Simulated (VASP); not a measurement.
# SnS2 in VASP: a series of runs, part 2 of 2

VASP 6.6.1. The steps go on from the part before.

### 4 Single point, PBE+D3(BJ)

File INCAR:

```
  PREC = Accurate
  ENCUT = 400
  EDIFF = 1E-6
  ISMEAR = 0
  SIGMA = 0.02
  LREAL = False
  LASPH = True
  NELM = 120
  ALGO = Normal
  ISIF = 2
  LWAVE = False
  LCHARG = True
  LDIPOL = True
  IDIPOL = 3
  DIPOL = 0.5 0.5 0.500
  GGA = PE
  IVDW = 12
  LELF = True
  LVHAR = True
  LVACPOTAV = True
  NBANDS = 20
  GGA_COMPAT = False
  NELMDL = -8
```

File KPOINTS:

```
Automatic mesh
0
Gamma
  9 9 1
```

File POSCAR:

```
SnS2
1.0
    3.6650000000      0.0000000000      0.0000000000
   -1.8325000000      3.1739831049      0.0000000000
    0.0000000000      0.0000000000     31.9155374534
S Sn
2 1
Direct
    0.0000000000      0.0000000000      0.4535166283
    0.6666666667      0.3333333333      0.5465120856
    0.3333333333      0.6666666667      0.5000147042
```

Potentials or basis: VASP PAW PBE potentials, release 64 (S, Sn_d).

Started as:

```bash
$ cat potpaw_PBE.64/S/POTCAR potpaw_PBE.64/Sn_d/POTCAR > POTCAR
$ mpirun -np 1 vasp_std > vasp.out
```

OUTCAR:

```text
PREC = Accurate
   ENCUT = 400
   EDIFF = 1E-6
   ISMEAR = 0
   LREAL = False
   LASPH = True
   NELM = 120
   ISIF = 2
   GGA = PE
   IVDW = 12
   NELMDL = -8
 IVDW          = 12

 ion  position               nearest neighbor table
   1  0.000  0.000  0.454-   3 2.58   3 2.58   3 2.58
   2  0.667  0.333  0.547-   3 2.58   3 2.58   3 2.58
   3  0.333  0.667  0.500-   2 2.58   2 2.58   2 2.58   1 2.58   1 2.58   1 2.58

  LATTYP: Found a hexagonal cell.
 ALAT       =     3.6650000000
 C/A-ratio  =     8.7081957581

  Lattice vectors:

 A1 = (   3.6650000000,   0.0000000000,   0.0000000000)
 A2 = (  -1.8325000000,   3.1739831049,   0.0000000000)
 A3 = (   0.0000000000,   0.0000000000,  31.9155374534)

Analysis of symmetry for initial positions (statically):
=====================================================================
 Subroutine PRICEL returns:
 Original cell was already a primitive cell.

 Routine SETGRP: Setting up the symmetry group for a
 hexagonal supercell.

 Subroutine GETGRP returns: Found 12 space group operations
 (whereof  6 operations were pure point group operations)
 out of a pool of 24 trial point group operations.

The static configuration has the point symmetry C_3v.
 The point group associated with its full space group is D_3d.

Analysis of symmetry for dynamics (positions and initial velocities):
=====================================================================
 Subroutine PRICEL returns:
 Original cell was already a primitive cell.

 Routine SETGRP: Setting up the symmetry group for a
 hexagonal supercell.

 Subroutine GETGRP returns: Found 12 space group operations
 (whereof  6 operations were pure point group operations)
 out of a pool of 24 trial point group operations.

The dynamic configuration has the point symmetry C_3v.
 The point group associated with its full space group is D_3d.

 Subroutine INISYM returns: Found 12 space group operations
 (whereof  6 operations are pure point group operations),
 and found     1 'primitive' translations

----------------------------------------------------------------------------------------

                                     Primitive cell

  volume of cell :     371.2622

  direct lattice vectors                    reciprocal lattice vectors
     3.665000000  0.000000000  0.000000000     0.272851296  0.157530769  0.000000000
    -1.832500000  3.173983105  0.000000000     0.000000000  0.315061538  0.000000000
     0.000000000  0.000000000 31.915537453     0.000000000  0.000000000  0.031332701

  length of vectors
     3.665000000  3.665000000 31.915537453     0.315061538  0.315061538  0.031332701

  position of ions in fractional coordinates (direct lattice)
     0.000000000  0.000000000  0.453516628
     0.666666667  0.333333333  0.546512086
     0.333333333  0.666666667  0.500014704

  ion indices of the primitive-cell ions
   primitive index   ion index
                 1           1
                 2           2
                 3           3

----------------------------------------------------------------------------------------

 KPOINTS: Automatic mesh

[... 30 lines left out ...]
  0.222222  0.111111  0.000000     12.000000
  0.333333  0.111111  0.000000     12.000000
  0.444444  0.111111  0.000000      6.000000
  0.222222  0.222222  0.000000      6.000000
  0.333333  0.222222  0.000000     12.000000
  0.333333  0.333333  0.000000      2.000000
   k-points           NKPTS =     12   k-points in BZ     NKDIM =     12   number of bands    NBANDS=     20
   number of dos      NEDOS =    301   number of ions     NIONS =      3
   total plane-waves  NPLWV = 120960
   dimension x,y,z NGX =    24 NGY =   24 NGZ =  210
   dimension x,y,z NGXF=    48 NGYF=   48 NGZF=  420
   ions per type =               2   1
   NGX,Y,Z   is equivalent  to a cutoff of  10.89, 10.89, 10.94 a.u.
   NGXF,Y,Z  is equivalent  to a cutoff of  21.77, 21.77, 21.88 a.u.
 SYSTEM =  unknown system
   PREC   = accura    normal or accurate (medium, high low for compatibility)
   ISTART =      0    job   : 0-new  1-cont  2-samecut
   ICHARG =      2    charge: 1-file 2-atom 10-const
   ISPIN  =      1    spin polarized calculation?
   LNONCOLLINEAR =      F non collinear calculations
   LSORBIT =      F    spin-orbit coupling
   LASPH  =      T    aspherical Exc in radial PAW
   ENCUT  =  400.0 eV  29.40 Ry    5.42 a.u.   5.98  5.98 52.05*2*pi/ulx,y,z
   NELM   =    120;   NELMIN=  2; NELMDL= -8     # of ELM steps
   EDIFF  = 0.1E-05   stopping-criterion for ELM
   LREAL  =      F    real-space projection
   EDIFFG = 0.1E-04   stopping-criterion for IOM
   NSW    =      0    number of steps for IOM
   IBRION =     -1    ionic relax: 0-MD 1-quasi-New 2-CG
   NFREE  =      0    steps in history (QN), initial steepest desc. (CG)
   ISIF   =      2    stress and relaxation
   ISYM   =      2    0-nonsym 1-usesym 2-fastsym
   POTIM  = 0.5000    time-step for ionic-motion
   TEBEG  =    0.0;   TEEND  =   0.0 temperature during run
   PSTRESS=    0.0 pullay stress
   NELECT =      26.0000    total number of electrons
   NUPDOWN=      -1.0000    fix difference up-down
   EMIN   =  10.00;   EMAX   =-10.00  energy-range for DOS
   EFERMI =   0.00;   METHOD = LEGACY
   ISMEAR =     0;   SIGMA  =   0.02  broadening in eV -4-tet -1-fermi 0-gaus
   EFERMI_NEDOS =   21; number of points for ismear=-14 and -15
   IALGO  =     38    algorithm
   IMIX   =      4    mixing-type and parameters
     AMIX     =   0.40;   BMIX     =  1.00
     AMIX_MAG =   1.60;   BMIX_MAG =  1.00
  volume/ion in A,a.u.               =     123.75       835.13
  Fermi-wavevector in a.u.,A,eV,Ry     =   0.674796  1.275179  6.195404  0.455349
  Thomas-Fermi vector in A             =   1.751621
   LORBIT       =      0    0 simple, 1 ext, 2 COOP (PROOUT), +10 PAW based schemes
   GGA     = PE    functional components
   LHFCALC =     F    Hartree Fock is set to
   AEXX    =    0.0000 exact exchange contribution
   IVDW    =    12    specifies the selected vdW correction
   LEPSILON=     F    determine dielectric tensor
   LRPA    =     F    only Hartree local field effects (RPA)
 non-spin polarized calculation
 Gauss-broadening in eV      SIGMA  =   0.02
  energy-cutoff  :      400.00
  volume of cell :      371.26
 maximum number of plane-waves:      6816
 NGX is ok and might be reduce to    24
   NGX = 11   NGY = 11   NGZ =105

 dipolmoment           0.000000      0.000000     -0.000000 electrons x Angstroem

 number of electron      26.0000006 magnetization

 dipolmoment           0.000000      0.000000      0.000150 electrons x Angstroem

 Free energy of the ion-electron system (eV)
  ---------------------------------------------------
  ext. energy  EPLUGINS =         0.00000000
  ---------------------------------------------------
  free energy    TOTEN  =       -13.20682290 eV

  energy without entropy =      -13.20682290  energy(sigma->0) =      -13.20682290

 E-fermi :  -4.5472     XC(G=0):  -2.0983

 val. band max:       -4.6901914965   @ k =   0.1111   0.0000   0.0000
 cond. band min:      -3.0557998602   @ k =   0.4444   0.0000   0.0000
 fundamental gap:      1.6343916363
 Fermi energy:        -4.5471790638

 k-point     1 :       0.0000    0.0000    0.0000
  band No.  band energies     occupation
      1     -25.4577      2.00000
      2     -25.4577      2.00000
      3     -25.4162      2.00000
      4     -25.3914      2.00000
      5     -25.3914      2.00000
      6     -18.0906      2.00000
[... 265 lines left out ...]
     19       4.5699      0.00000
     20       4.5708      0.00000

------------------------ aborting loop because EDIFF is reached ----------------------------------------

 vacuum level on the upper side and lower side of the slab       (xc-potential included)        -0.115        -0.116

 Edisp (eV)   -0.69563

 E8    (eV) :    -0.3051

  FORCE on cell =-STRESS in cart. coord.  units (eV):
  Direction    XX          YY          ZZ          XY          YZ          ZX
  --------------------------------------------------------------------------------------
  -------------------------------------------------------------------------------------
  Total      -0.06603    -0.06603    -0.04550    -0.00000     0.00000     0.00000
  in kB      -0.28497    -0.28497    -0.19637    -0.00000     0.00000     0.00000
  external pressure =       -0.26 kB  Pullay stress =        0.00 kB

 VOLUME and BASIS-vectors are now :
 -----------------------------------------------------------------------------
  energy-cutoff  :      400.00
  volume of cell :      371.26
      direct lattice vectors                 reciprocal lattice vectors
     3.665000000  0.000000000  0.000000000     0.272851296  0.157530769  0.000000000
    -1.832500000  3.173983105  0.000000000     0.000000000  0.315061538  0.000000000
     0.000000000  0.000000000 31.915537453     0.000000000  0.000000000  0.031332701

 POSITION                                       TOTAL-FORCE (eV/Angst)
 -----------------------------------------------------------------------------------
      0.00000      0.00000     14.47423        -0.000000      0.000000      0.005862
      1.83250      1.05799     17.44223         0.000000      0.000000     -0.005862
     -0.00000      2.11599     15.95824         0.000000      0.000000      0.000000
 -----------------------------------------------------------------------------------
    total drift:                               -0.000000      0.000000      0.021320

  FREE ENERGIE OF THE ION-ELECTRON SYSTEM (eV)
  ---------------------------------------------------
  free  energy   TOTEN  =       -13.9024509116 eV

  energy  without entropy=      -13.9024509116  energy(sigma->0) =      -13.90245091

 vacuum level on the upper side and lower side of the slab         2.064         2.061
```

OSZICAR:

```text
N       E                     dE             d eps       ncg     rms          rms(c)
DAV:   1     0.171968630210E+03    0.17197E+03   -0.94958E+03   576   0.806E+02
DAV:   2     0.769772546409E+01   -0.16427E+03   -0.15914E+03   648   0.206E+02
DAV:   3    -0.131002155834E+02   -0.20798E+02   -0.20720E+02   604   0.845E+01
[... 16 lines left out ...]
DAV:  20    -0.132068128231E+02   -0.11202E-04   -0.50376E-07   528   0.464E-03    0.316E-03
DAV:  21    -0.132068165658E+02   -0.37427E-05   -0.78749E-08   536   0.147E-03    0.116E-03
DAV:  22    -0.132068206156E+02   -0.40498E-05   -0.45768E-08   500   0.813E-04    0.748E-04
DAV:  23    -0.132068222162E+02   -0.16005E-05   -0.17676E-08   500   0.531E-04    0.629E-04
DAV:  24    -0.132068228983E+02   -0.68213E-06   -0.12932E-08   488   0.510E-04
   1 F= -.13902451E+02 E0= -.13902451E+02  d E =-.520045E-25
```

Wall time 65 s (1 thread of Intel Xeon 6975P-C (Granite Rapids), shared host); peak memory 0.36 GiB.

Results:

```yaml
Free_energy: -13.9025 eV
Largest_force: 0.006 eV/Å
Band_gap_on_the_k_mesh: 1.63 eV, indirect (least direct gap 1.88 eV)
Dispersion_energy_per_atom: -0.232 eV
Ionisation_potential_of_the_upper_face: 6.75 eV
```

Forces on the atoms (eV/Å):
```
S    0.000  0.000  0.006
S    0.000  0.000 -0.006
Sn   0.000  0.000  0.000
```

Caveat: spin-orbit coupling is left out, which moves the levels of the heavy elements.

### 5 Single point, PBE+D3(BJ)

This run uses another cell than the first one, of 128.73 Å³/atom, 1.040 times its volume.

File INCAR:

```
SYSTEM = SnS2
ALGO = Normal
DIPOL = 0.5 0.5 0.500
EDIFF = 1E-6
ENCUT = 400
GGA = PE
GGA_COMPAT = .FALSE.
IDIPOL = 3
ISIF = 2
ISMEAR = 0
IVDW = 12
LASPH = .TRUE.
LCHARG = .FALSE.
LDIPOL = .TRUE.
LREAL = .FALSE.
LWAVE = .FALSE.
NBANDS = 20
NELM = 120
NELMDL = -8
PREC = Accurate
SIGMA = 0.02
```

File KPOINTS:

```
k-points
0
G
  9 9 1
  0 0 0
```

File POSCAR:

```
SnS2
1.0
    3.7380000000      0.0000000000      0.0000000000
   -1.8690000000      3.2372029593      0.0000000000
    0.0000000000      0.0000000000     31.9155374534
S Sn
2 1
Direct
    0.0000000000      0.0000000000      0.4571355553
    0.6666666667      0.3333333333      0.5428931586
    0.3333333333      0.6666666667      0.5000146772
```

Potentials or basis: VASP PAW PBE potentials, release 64 (S, Sn_d).

Started as:

```bash
$ cat potpaw_PBE.64/S/POTCAR potpaw_PBE.64/Sn_d/POTCAR > POTCAR
$ mpirun -np 1 vasp_std > vasp.out
```

OUTCAR:

```text
SYSTEM = SnS2
   EDIFF = 1E-6
   ENCUT = 400
   GGA = PE
   ISIF = 2
   ISMEAR = 0
   IVDW = 12
   LASPH = .TRUE.
   LREAL = .FALSE.
   NELM = 120
   NELMDL = -8
   PREC = Accurate
 IVDW          = 12

 ion  position               nearest neighbor table
   1  0.000  0.000  0.457-   3 2.56   3 2.56   3 2.56
   2  0.667  0.333  0.543-   3 2.56   3 2.56   3 2.56
   3  0.333  0.667  0.500-   2 2.56   2 2.56   2 2.56   1 2.56   1 2.56   1 2.56

  LATTYP: Found a hexagonal cell.
 ALAT       =     3.7380000000
 C/A-ratio  =     8.5381320100

  Lattice vectors:

 A1 = (   3.7380000000,   0.0000000000,   0.0000000000)
 A2 = (  -1.8690000000,   3.2372029593,   0.0000000000)
 A3 = (   0.0000000000,   0.0000000000,  31.9155374534)

Analysis of symmetry for initial positions (statically):
=====================================================================
 Subroutine PRICEL returns:
 Original cell was already a primitive cell.

 Routine SETGRP: Setting up the symmetry group for a
 hexagonal supercell.

 Subroutine GETGRP returns: Found 12 space group operations
 (whereof  6 operations were pure point group operations)
 out of a pool of 24 trial point group operations.

The static configuration has the point symmetry C_3v.
 The point group associated with its full space group is D_3d.

Analysis of symmetry for dynamics (positions and initial velocities):
=====================================================================
 Subroutine PRICEL returns:
 Original cell was already a primitive cell.

 Routine SETGRP: Setting up the symmetry group for a
 hexagonal supercell.

 Subroutine GETGRP returns: Found 12 space group operations
 (whereof  6 operations were pure point group operations)
 out of a pool of 24 trial point group operations.

The dynamic configuration has the point symmetry C_3v.
 The point group associated with its full space group is D_3d.

[... 109 lines left out ...]
  Fermi-wavevector in a.u.,A,eV,Ry     =   0.665981  1.258523  6.034610  0.443531
  Thomas-Fermi vector in A             =   1.740143
   LORBIT       =      0    0 simple, 1 ext, 2 COOP (PROOUT), +10 PAW based schemes
   GGA     = PE    functional components
   LHFCALC =     F    Hartree Fock is set to
   AEXX    =    0.0000 exact exchange contribution
   IVDW    =    12    specifies the selected vdW correction
   LEPSILON=     F    determine dielectric tensor
   LRPA    =     F    only Hartree local field effects (RPA)
 non-spin polarized calculation
 Gauss-broadening in eV      SIGMA  =   0.02
  energy-cutoff  :      400.00
  volume of cell :      386.20
 maximum number of plane-waves:      7086
   NGX = 13   NGY = 13   NGZ =105

 dipolmoment           0.000000      0.000000     -0.000000 electrons x Angstroem

 number of electron      26.0000016 magnetization

 dipolmoment           0.000000      0.000000      0.000136 electrons x Angstroem

 Free energy of the ion-electron system (eV)
  ---------------------------------------------------
  ext. energy  EPLUGINS =         0.00000000
  ---------------------------------------------------
  free energy    TOTEN  =       -13.11108017 eV

  energy without entropy =      -13.11108017  energy(sigma->0) =      -13.11108017

 E-fermi :  -4.7997     XC(G=0):  -2.0373

 val. band max:       -4.9301264388   @ k =   0.2222   0.2222   0.0000
 cond. band min:      -3.0879232721   @ k =   0.4444   0.0000   0.0000
 fundamental gap:      1.8422031667
 Fermi energy:        -4.7997010328

 k-point     1 :       0.0000    0.0000    0.0000
  band No.  band energies     occupation
      1     -25.6256      2.00000
      2     -25.6256      2.00000
      3     -25.5991      2.00000
      4     -25.5623      2.00000
      5     -25.5623      2.00000
      6     -18.3654      2.00000
[... 265 lines left out ...]
     19       4.0392      0.00000
     20       4.0398      0.00000

------------------------ aborting loop because EDIFF is reached ----------------------------------------

 vacuum level on the upper side and lower side of the slab       (xc-potential included)        -0.084        -0.087

 Edisp (eV)   -0.68269

 E8    (eV) :    -0.2996

  FORCE on cell =-STRESS in cart. coord.  units (eV):
  Direction    XX          YY          ZZ          XY          YZ          ZX
  --------------------------------------------------------------------------------------
  -------------------------------------------------------------------------------------
  Total       0.11315     0.11315     2.52343    -0.00000    -0.00000    -0.00000
  in kB       0.46941     0.46941    10.46865    -0.00000    -0.00000    -0.00000
  external pressure =        3.80 kB  Pullay stress =        0.00 kB

 VOLUME and BASIS-vectors are now :
 -----------------------------------------------------------------------------
  energy-cutoff  :      400.00
  volume of cell :      386.20
      direct lattice vectors                 reciprocal lattice vectors
     3.738000000  0.000000000  0.000000000     0.267522739  0.154454326  0.000000000
    -1.869000000  3.237202959  0.000000000     0.000000000  0.308908651  0.000000000
     0.000000000  0.000000000 31.915537453     0.000000000  0.000000000  0.031332701

 POSITION                                       TOTAL-FORCE (eV/Angst)
 -----------------------------------------------------------------------------------
      0.00000      0.00000     14.58973         0.000000      0.000000     -0.931682
      1.86900      1.07907     17.32673        -0.000000      0.000000      0.931682
     -0.00000      2.15814     15.95824         0.000000      0.000000     -0.000000
 -----------------------------------------------------------------------------------
    total drift:                               -0.000000      0.000000      0.019955

  FREE ENERGIE OF THE ION-ELECTRON SYSTEM (eV)
  ---------------------------------------------------
  free  energy   TOTEN  =       -13.7937737907 eV

  energy  without entropy=      -13.7937737907  energy(sigma->0) =      -13.79377379

 vacuum level on the upper side and lower side of the slab         1.972         1.967
```

OSZICAR:

```text
N       E                     dE             d eps       ncg     rms          rms(c)
DAV:   1     0.172639024944E+03    0.17264E+03   -0.93752E+03   576   0.797E+02
DAV:   2     0.881810186449E+01   -0.16382E+03   -0.15855E+03   628   0.204E+02
DAV:   3    -0.131223460138E+02   -0.21940E+02   -0.21871E+02   632   0.850E+01
[... 14 lines left out ...]
DAV:  18    -0.131110383769E+02   -0.61665E-05   -0.26858E-07   420   0.402E-03    0.442E-03
DAV:  19    -0.131110697425E+02   -0.31366E-04   -0.21812E-06   440   0.446E-03    0.482E-03
DAV:  20    -0.131110752485E+02   -0.55060E-05   -0.15502E-07   552   0.172E-03    0.377E-03
DAV:  21    -0.131110795763E+02   -0.43278E-05   -0.20289E-07   480   0.181E-03    0.604E-04
DAV:  22    -0.131110801720E+02   -0.59564E-06   -0.11920E-08   544   0.768E-04
   1 F= -.13793774E+02 E0= -.13793774E+02  d E =-.283723E-21
```

stdout:

```text
POSCAR found type information on POSCAR S Sn
 POSCAR found :  2 types and       3 ions
 scaLAPACK will be used
 LDA part: xc-table for (Slater+PW92), standard interpolation
 POSCAR, INCAR and KPOINTS ok, starting setup
 FFT: planning ... GRIDC
 FFT: planning ... GRID_SOFT
 FFT: planning ... GRID
 WAVECAR not read
 entering main loop
```

Wall time 57 s (1 thread of Intel Xeon 6975P-C (Granite Rapids), shared host); peak memory 0.37 GiB.

Results:

```yaml
Free_energy: -13.7938 eV
Largest_force: 0.932 eV/Å
Band_gap_on_the_k_mesh: 1.84 eV, indirect (least direct gap 2.05 eV)
Dispersion_energy_per_atom: -0.228 eV
```

Forces in eV/Å, atoms in the order of the input:
```
S    0.000  0.000 -0.932
S    0.000  0.000  0.932
Sn   0.000  0.000  0.000
```

Levels at points of the mesh, in eV from the valence-band top:
| k point | band 9 | band 10 | band 11 | band 12 | band 13 | band 14 | band 15 | band 16 | band 17 | band 18 |
| --- | --- | --- | --- | --- | --- | --- | --- | --- | --- | --- |
| (0.00, 0.00, 0.00) | -0.71 | -0.71 | -0.40 | -0.31 | -0.31 | 2.29 | 3.60 | 5.29 | 5.29 | 6.51 |

Caveat: spin-orbit coupling is left out, which moves the levels of the heavy elements.
